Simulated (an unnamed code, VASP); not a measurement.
## ZrSe2 in VASP and in the unnamed code

Contents of INCAR:

```
  ALGO = Normal
  DIPOL = 0.5 0.5 0.624
  EDIFF = 1E-6
  ENCUT = 400
  GGA = PE
  GGA_COMPAT = F
  IDIPOL = 3
  ISIF = 2
  ISMEAR = 0
  LASPH = T
  LCHARG = F
  LDIPOL = T
  LMAXMIX = 4
  LNONCOLLINEAR = T
  LORBIT = 11
  LORBMOM = T
  LREAL = F
  LSORBIT = T
  LWAVE = F
  MAGMOM = 0 0 0 0 0 0 0 0 0
  NBANDS = 37
  NELM = 200
  NELMDL = -8
  PREC = Accurate
  SIGMA = 0.04
```

Contents of KPOINTS:

```
k-points
0
Gamma
  12 12 1
```

Contents of POSCAR:

```
ZrSe2
1.0
    3.7110028940      0.0000000000      0.0000000000
   -1.8555014470      3.2138227797      0.0000000000
    0.0000000000      0.0000000000     24.2600000000
Se Zr
2 1
Direct
    0.0000000000      0.0000000000      0.5576252776
    0.3333333333      0.6666666667      0.6905012829
    0.6666666667      0.3333333333      0.6240422872
```

Input for the unnamed code:

```yaml
crystal:
  lattice:
    - [3.711002894, 0.0, 0.0]
    - [-1.855501447, 3.2138227797, 0.0]
    - [0.0, 0.0, 24.26]
  atoms:
    - { symbol: Se, position: [0.0, 0.0, 0.5576252776] }
    - { symbol: Zr, position: [0.6666666667, 0.3333333333, 0.6240422872] }
    - { symbol: Se, position: [0.3333333333, 0.6666666667, 0.6905012829] }
basis:
  ecutwfc: 420
kpoints:
  mp_grid: { grid: [12, 12, 1] }
hamiltonian:
  xc: pbe
  pseudopotentials: { kind: paw_fr, paw: { folder: soft_1 } }
scf:
  occupations: { method: gaussian, width: 0.04 }
  n_extra_bands: 14
  max_iter: 160
output:
  forces: true
  eigenvalues: true
magnetization:
  noncollinear: true
  spin_orbit: true
efield:
  axis: 3
  dipole_correction: true
```

Alike in both runs: task single point; functional PBE; k mesh 12 × 12 × 1; occupations gaussian, width 0.04 eV; non-collinear spin, spin-orbit coupling.

```csv
,VASP,unnamed code
version,VASP 6.6.1,unnamed code
potentials or method,"VASP PAW PBE potentials, release 64 (Se, Zr_sv), cutoff 400 eV","plane waves, PAW"
valence electrons in the cell,24,44
```

VASP gave:

| Item | Value |
| --- | --- |
| rms of the force components (eV/Å) | 0.060 |
| net moment per atom (μB) | 0.00 |

Task: Which values does the unnamed code return?

Result: rms of the force components (eV/Å): 0.050; net moment per atom (μB): 0.00.

VASP's potentials hold 24 valence electrons a cell and the unnamed code's 44, so a difference there can come from the potentials and not from the codes.

Run times:

- unnamed code: 35 s of wall time on 2 threads of an Intel Xeon Platinum 8488C (Sapphire Rapids), started by `dft run input.yaml --threads 2 --pin off --max-ram 5120MiB --backend cpu --events-out ev --progress --plain --runs-dir out`.

Each time is that of a single run on a host shared with other jobs, which can slow it. A run may also have computed things that aren't shown. The unnamed code was a development build.
